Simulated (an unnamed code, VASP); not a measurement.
# One calculation of ZrGa3, two programs

INCAR

```
PREC     = Accurate       # precision mode
ENCUT    = 520            # plane-wave cutoff, eV
EDIFF    = 1E-8           # SCF threshold, eV
ISMEAR   = -1             # smearing method
SIGMA    = 0.03           # smearing width, eV
LREAL    = False          # projectors in reciprocal space
LASPH    = True           # aspherical terms in the spheres
NELM     = 60             # most SCF steps
ALGO     = Normal         # electronic algorithm
ISIF     = 2              # what is computed and relaxed
LWAVE    = False          # write WAVECAR
LCHARG   = False          # write CHGCAR
GGA      = CA             # functional
LEFG     = True         
NBANDS   = 34             # bands
```

The input KPOINTS:

```
Automatic mesh
0
Gamma
  12 12 12
```

Contents of POSCAR:

```
ZrGa3
1.0
   -1.9855000000      1.9855000000      4.3208550000
    1.9855000000     -1.9855000000      4.3208550000
    1.9855000000      1.9855000000     -4.3208550000
Zr Ga
1 3
Direct
    0.0000000000      0.0000000000      0.0000000000
    0.5000000000      0.5000000000      0.0000000000
    0.7500000000      0.2500000000      0.5000000000
    0.2500000000      0.7500000000      0.5000000000
```

Input for the unnamed code:

```yaml
crystal:
  lattice:
    - [-1.9855, 1.9855, 4.320855]
    - [1.9855, -1.9855, 4.320855]
    - [1.9855, 1.9855, -4.320855]
  atoms:
    - { symbol: Zr, position: [0.0, 0.0, 0.0] }
    - { symbol: Ga, position: [0.5, 0.5, 0.0] }
    - { symbol: Ga, position: [0.75, 0.25, 0.5] }
    - { symbol: Ga, position: [0.25, 0.75, 0.5] }
kpoints:
  mp_grid: { grid: [12, 12, 12] }
scf:
  occupations: { method: fermi_dirac, width: 0.03 }
hamiltonian:
  xc: lda
  pseudopotentials: { kind: paw }
output:
  forces: true
  stress: true
  eigenvalues: true
  efg: { contact_densities: true }
```

Change from the starting cell: zz strain of -1 %, PAW files.

Alike in both runs: task electric field gradients; functional LDA; k mesh 12 × 12 × 12; occupations fermi-dirac, width 0.03 eV; no spin polarisation.

|  | VASP | unnamed code |
| --- | --- | --- |
| version | VASP 6.6.1 | unnamed code |
| potentials or method | VASP PAW LDA potentials, release 64 (Zr_sv, Ga_d) | PAW with the unnamed code's default frozen-core files, scalar-relativistic |
| plane-wave cutoff (eV) | 520 | 420 |
| valence electrons in the cell | 51 | 51 |

```tsv
	VASP	unnamed code	unnamed code less VASP
pressure (GPa)	-4.1	-4.4	-0.27
traceless stress, the component that is largest in VASP (GPa)	7.33	7.34	+0.006
size of Vzz on the site where it differs most (V/Å²)	95.0	97.5	+2.58
```

LDA's correlation is that of Perdew and Zunger in VASP and of Perdew and Wang (1992) in the unnamed code.

Time and hardware:

|  | unnamed code | VASP |
| --- | --- | --- |
| wall time | 12 s | not given |
| run on | 1 thread | 1 core |
| processor | Intel Xeon 6975P-C (Granite Rapids) | Intel Xeon Platinum 8488C (Sapphire Rapids) |
| launch command | `dft run input.yaml --threads 1 --pin off --max-ram 4096MiB --backend cpu --events-out ev --progress --plain --runs-dir out` | `mpirun -np 1 vasp_std > vasp.out` |

Each time is that of a single run on a host shared with other jobs, which can slow it. A run may also have computed things that aren't shown. The unnamed code was a development build. These times show the scale of the cost.
